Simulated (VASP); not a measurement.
# GaAs (F-43m) in VASP: single point with r2SCAN

Aim: the single point of GaAs with r2SCAN.

Everything below comes from runs of VASP 6.6.1. Logs are shortened: lines on timing, memory, paths and dates and some standing lists are left out, and cuts for length are marked.

## 1. The cell of the first run

It takes space group F-43m (No. 216, cubic). The conventional cell has a = 5.666 Å, b = 5.666 Å, c = 5.666 Å, α = 90.00°, β = 90.00°, γ = 90.00°. Within 3.2 Å of Ga (site symmetry -43m) lie 4 As at 2.45 Å. Within 3.2 Å of As (site symmetry -43m) lie 4 Ga at 2.45 Å.

## 2. Single point, r2SCAN

POSCAR reads:

```
GaAs
1.0
    0.0000000000      2.8329200000      2.8329200000
    2.8329200000      0.0000000000      2.8329200000
    2.8329200000      2.8329200000      0.0000000000
Ga As
1 1
Direct
    0.0000000000      0.0000000000      0.0000000000
    0.2500000000      0.2500000000      0.2500000000
```

INCAR.step1 reads:

```
PREC = Accurate ; ENCUT = 550
ISMEAR = -1 ; SIGMA = 0.1
LREAL = F ; LASPH = T
NELM = 120 ; NBANDS = 16
GGA = PE ; ALGO = Normal
EDIFF = 1E-5 ; LWAVE = T
LCHARG = F ; GGA_COMPAT = F
```

INCAR.step2 reads:

```
PREC = Accurate ; ENCUT = 550
EDIFF = 1E-6 ; ISMEAR = -1
SIGMA = 0.1 ; LREAL = F
LASPH = T ; NELM = 120
ALGO = Normal ; ISIF = 2
LWAVE = F ; LCHARG = T
METAGGA = R2SCAN ; LMIXTAU = T
LELF = T ; LVHAR = T
NBANDS = 16 ; ISTART = 1
GGA_COMPAT = F
```

KPOINTS reads:

```
regular mesh
0
Gamma
  6 6 6
```

Potentials or basis: VASP PAW PBE potentials, release 64 (Ga_d, As).

Launch:

```
$ cat potpaw_PBE.64/Ga_d/POTCAR potpaw_PBE.64/As/POTCAR > POTCAR
$ cp INCAR.step1 INCAR
$ mpirun -np 1 vasp_std > vasp.out
$ cp INCAR.step2 INCAR
$ mpirun -np 1 vasp_std > vasp.out
```

OUTCAR:

```text
PREC = Accurate
   ENCUT = 550
   EDIFF = 1E-6
   ISMEAR = -1
   LREAL = F
   LASPH = T
   NELM = 120
   ISIF = 2
   METAGGA = R2SCAN
   ISTART = 1

 ion  position               nearest neighbor table
   1  0.000  0.000  0.000-   2 2.45   2 2.45   2 2.45   2 2.45
   2  0.250  0.250  0.250-   1 2.45   1 2.45   1 2.45   1 2.45

  LATTYP: Found a face centered cubic cell.
 ALAT       =     5.6658400000

  Lattice vectors:

 A1 = (   0.0000000000,   2.8329200000,   2.8329200000)
 A2 = (   2.8329200000,   0.0000000000,   2.8329200000)
 A3 = (   2.8329200000,   2.8329200000,   0.0000000000)

Analysis of symmetry for initial positions (statically):
=====================================================================
 Subroutine PRICEL returns:
 Original cell was already a primitive cell.

 Routine SETGRP: Setting up the symmetry group for a
 face centered cubic supercell.

 Subroutine GETGRP returns: Found 24 space group operations
 (whereof 24 operations were pure point group operations)
 out of a pool of 48 trial point group operations.

The static configuration has the point symmetry T_d .

Analysis of symmetry for dynamics (positions and initial velocities):
=====================================================================
 Subroutine PRICEL returns:
 Original cell was already a primitive cell.

 Routine SETGRP: Setting up the symmetry group for a
 face centered cubic supercell.

 Subroutine GETGRP returns: Found 24 space group operations
 (whereof 24 operations were pure point group operations)
 out of a pool of 48 trial point group operations.

The dynamic configuration has the point symmetry T_d .

 Subroutine INISYM returns: Found 24 space group operations
 (whereof 24 operations are pure point group operations),
 and found     1 'primitive' translations

----------------------------------------------------------------------------------------

                                     Primitive cell

  volume of cell :      45.4708

  direct lattice vectors                    reciprocal lattice vectors
     0.000000000  2.832920000  2.832920000    -0.176496336  0.176496336  0.176496336
     2.832920000  0.000000000  2.832920000     0.176496336 -0.176496336  0.176496336
     2.832920000  2.832920000  0.000000000     0.176496336  0.176496336 -0.176496336

  length of vectors
     4.006353885  4.006353885  4.006353885     0.305700621  0.305700621  0.305700621

  position of ions in fractional coordinates (direct lattice)
     0.000000000  0.000000000  0.000000000
     0.250000000  0.250000000  0.250000000

  ion indices of the primitive-cell ions
   primitive index   ion index
                 1           1
                 2           2

----------------------------------------------------------------------------------------

 KPOINTS: regular mesh

Automatic generation of k-mesh.
 Grid dimensions read from file:
 generate k-points for:    6    6    6

 Generating k-lattice:

  Cartesian coordinates                     Fractional coordinates (reciprocal lattice)
    -0.029416056  0.029416056  0.029416056     0.166666667  0.000000000  0.000000000
     0.029416056 -0.029416056  0.029416056     0.000000000  0.166666667  0.000000000
     0.029416056  0.029416056 -0.029416056     0.000000000  0.000000000  0.166666667

  Length of vectors
     0.050950104  0.050950104  0.050950104

  Shift w.r.t. Gamma in fractional coordinates (k-lattice)
     0.000000000  0.000000000  0.000000000

 Subroutine IBZKPT returns following result:
 ===========================================

 Found     16 irreducible k-points:

 Following reciprocal coordinates:
            Coordinates               Weight
  0.000000  0.000000  0.000000      1.000000
  0.166667  0.000000  0.000000      8.000000
  0.333333  0.000000  0.000000      8.000000
  0.500000  0.000000  0.000000      4.000000
  0.166667  0.166667  0.000000      6.000000
  0.333333  0.166667  0.000000     24.000000
[... 8 lines left out ...]
 -0.333333  0.333333  0.166667     24.000000
 -0.333333  0.500000  0.166667     12.000000
   k-points           NKPTS =     16   k-points in BZ     NKDIM =     16   number of bands    NBANDS=     16
   number of dos      NEDOS =    301   number of ions     NIONS =      2
   total plane-waves  NPLWV =  32768
   dimension x,y,z NGX =    32 NGY =   32 NGZ =   32
   dimension x,y,z NGXF=    64 NGYF=   64 NGZF=   64
   ions per type =               1   1
   NGX,Y,Z   is equivalent  to a cutoff of  13.28, 13.28, 13.28 a.u.
   NGXF,Y,Z  is equivalent  to a cutoff of  26.56, 26.56, 26.56 a.u.
 SYSTEM =  unknown system
   PREC   = accura    normal or accurate (medium, high low for compatibility)
   ISTART =      1    job   : 0-new  1-cont  2-samecut
   ICHARG =      0    charge: 1-file 2-atom 10-const
   ISPIN  =      1    spin polarized calculation?
   LNONCOLLINEAR =      F non collinear calculations
   LSORBIT =      F    spin-orbit coupling
   LASPH  =      T    aspherical Exc in radial PAW
   ENCUT  =  550.0 eV  40.42 Ry    6.36 a.u.   7.66  7.66  7.66*2*pi/ulx,y,z
   NELM   =    120;   NELMIN=  2; NELMDL=  0     # of ELM steps
   EDIFF  = 0.1E-05   stopping-criterion for ELM
   LREAL  =      F    real-space projection
   EDIFFG = 0.1E-04   stopping-criterion for IOM
   NSW    =      0    number of steps for IOM
   IBRION =     -1    ionic relax: 0-MD 1-quasi-New 2-CG
   NFREE  =      0    steps in history (QN), initial steepest desc. (CG)
   ISIF   =      2    stress and relaxation
   ISYM   =      2    0-nonsym 1-usesym 2-fastsym
   POTIM  = 0.5000    time-step for ionic-motion
   TEBEG  =    0.0;   TEEND  =   0.0 temperature during run
   PSTRESS=    0.0 pullay stress
   NELECT =      18.0000    total number of electrons
   NUPDOWN=      -1.0000    fix difference up-down
   EMIN   =  10.00;   EMAX   =-10.00  energy-range for DOS
   EFERMI =   0.00;   METHOD = LEGACY
   ISMEAR =    -1;   SIGMA  =   0.10  broadening in eV -4-tet -1-fermi 0-gaus
   EFERMI_NEDOS =   21; number of points for ismear=-14 and -15
   IALGO  =     38    algorithm
   IMIX   =      4    mixing-type and parameters
     AMIX     =   0.40;   BMIX     =  1.00
     AMIX_MAG =   1.60;   BMIX_MAG =  1.00
  volume/ion in A,a.u.               =      22.74       153.43
  Fermi-wavevector in a.u.,A,eV,Ry     =   1.202047  2.271539 19.659281  1.444916
  Thomas-Fermi vector in A             =   2.337839
   LORBIT       =      0    0 simple, 1 ext, 2 COOP (PROOUT), +10 PAW based schemes
   METAGGA = R2SCAN    functional components
   LHFCALC =     F    Hartree Fock is set to
   AEXX    =    0.0000 exact exchange contribution
   IVDW    =     0    specifies the selected vdW correction
   LEPSILON=     F    determine dielectric tensor
   LRPA    =     F    only Hartree local field effects (RPA)
 non-spin polarized calculation
  energy-cutoff  :      550.00
  volume of cell :       45.47
 maximum number of plane-waves:      1363
 NGX is ok and might be reduce to    32

 number of electron      18.0000010 magnetization

 Free energy of the ion-electron system (eV)
  ---------------------------------------------------
  ext. energy  EPLUGINS =         0.00000000
  ---------------------------------------------------
  free energy    TOTEN  =       -27.03615645 eV

  energy without entropy =      -27.03596222  energy(sigma->0) =      -27.03605933

 E-fermi :   4.1536     XC(G=0): -10.2216

 val. band max:        3.6249271549   @ k =   0.0000   0.0000   0.0000
 cond. band min:       4.5685776982   @ k =   0.0000   0.0000   0.0000
 fundamental gap:      0.9436505434
 Fermi energy:         4.1536288325

 k-point     1 :       0.0000    0.0000    0.0000
  band No.  band energies     occupation
      1     -11.6090      2.00000
      2     -11.6090      2.00000
      3     -11.6090      2.00000
      4     -11.5211      2.00000
      5     -11.5211      2.00000
      6      -9.5375      2.00000
[... 8 lines left out ...]
     15      14.2368      0.00000
     16      14.2368      0.00000

 k-point     2 :       0.1667    0.0000    0.0000
  band No.  band energies     occupation
      1     -11.6337      2.00000
      2     -11.6027      2.00000
      3     -11.6027      2.00000
      4     -11.5212      2.00000
      5     -11.5212      2.00000
      6      -9.2031      2.00000
[... 8 lines left out ...]
     15      13.1761      0.00000
     16      13.2011      0.00000

 k-point     3 :       0.3333    0.0000    0.0000
  band No.  band energies     occupation
      1     -11.6759      2.00000
      2     -11.5922      2.00000
      3     -11.5922      2.00000
      4     -11.5194      2.00000
      5     -11.5194      2.00000
      6      -8.3435      2.00000
[... 8 lines left out ...]
     15      13.8337      0.00000
     16      13.8337      0.00000

 k-point     4 :       0.5000    0.0000    0.0000
  band No.  band energies     occupation
      1     -11.6946      2.00000
      2     -11.5881      2.00000
      3     -11.5881      2.00000
      4     -11.5173      2.00000
      5     -11.5173      2.00000
      6      -7.7057      2.00000
[... 8 lines left out ...]
     15      16.1524      0.00000
     16      16.1524      0.00000
[... 172 lines left out ...]
 k-point    14 :       0.5000    0.3333    0.1667
  band No.  band energies     occupation
      1     -11.7012      2.00000
      2     -11.5799      2.00000
      3     -11.5731      2.00000
      4     -11.5317      2.00000
      5     -11.5147      2.00000
      6      -7.6560      2.00000
[... 8 lines left out ...]
     15      15.3849      0.00000
     16      17.4618      0.00000

 k-point    15 :      -0.3333    0.3333    0.1667
  band No.  band energies     occupation
      1     -11.7094      2.00000
      2     -11.5788      2.00000
      3     -11.5678      2.00000
      4     -11.5293      2.00000
      5     -11.5172      2.00000
      6      -7.1350      2.00000
[... 8 lines left out ...]
     15      16.5102      0.00000
     16      17.0040      0.00000

 k-point    16 :      -0.3333    0.5000    0.1667
  band No.  band energies     occupation
      1     -11.7185      2.00000
      2     -11.5707      2.00000
      3     -11.5610      2.00000
      4     -11.5368      2.00000
      5     -11.5134      2.00000
      6      -6.8938      2.00000
[... 8 lines left out ...]
     15      16.4508      0.00000
     16      17.7329      0.00000

------------------------ aborting loop because EDIFF is reached ----------------------------------------

  FORCE on cell =-STRESS in cart. coord.  units (eV):
  Direction    XX          YY          ZZ          XY          YZ          ZX
  --------------------------------------------------------------------------------------
  -------------------------------------------------------------------------------------
  Total        0.0398164      0.0398164      0.0398164      0.0000000      0.0000000      0.0000000
  in kB        1.4029415      1.4029415      1.4029415      0.0000000      0.0000000      0.0000000
  external PRESSURE =       1.4029415 kB  Pullay stress =       0.0000000 kB

 VOLUME and BASIS-vectors are now :
 -----------------------------------------------------------------------------
  energy-cutoff  :      550.00
  volume of cell :       45.47
      direct lattice vectors                 reciprocal lattice vectors
     0.000000000  2.832920000  2.832920000    -0.176496336  0.176496336  0.176496336
     2.832920000  0.000000000  2.832920000     0.176496336 -0.176496336  0.176496336
     2.832920000  2.832920000  0.000000000     0.176496336  0.176496336 -0.176496336

 POSITION                                       TOTAL-FORCE (eV/Angst)
 -----------------------------------------------------------------------------------
      0.00000      0.00000      0.00000         0.000000     -0.000000      0.000000
      1.41646      1.41646      1.41646        -0.000000      0.000000     -0.000000
 -----------------------------------------------------------------------------------
    total drift:                               -0.000000     -0.000000     -0.000000

  FREE ENERGIE OF THE ION-ELECTRON SYSTEM (eV)
  ---------------------------------------------------
  free  energy   TOTEN  =       -27.0361564473 eV

  energy  without entropy=      -27.0359622183  energy(sigma->0) =      -27.03605933
```

Wall time 55 s (1 thread of Intel Xeon 8481C, shared host); peak memory 0.19 GiB.

Results:

```yaml
Free_energy: -27.0362 eV
Pressure: 0.1 GPa
Band_gap_on_the_k_mesh: 0.94 eV
```

Levels at points of the mesh, in eV from the valence-band top:
```csv
k point,band 7,band 8,band 9,band 10,band 11,band 12
"(0.00, 0.00, 0.00)",0.00,0.00,0.00,0.94,4.04,4.04
"(0.50, 0.00, 0.00)",-6.78,-1.18,-1.18,1.34,4.98,4.98
"(0.50, 0.50, 0.00)",-6.97,-2.75,-2.75,1.76,1.95,10.81
```

Caveat: the PAW data sets were made with another functional, which shifts forces and pressure a little. A k mesh can miss the band edges.
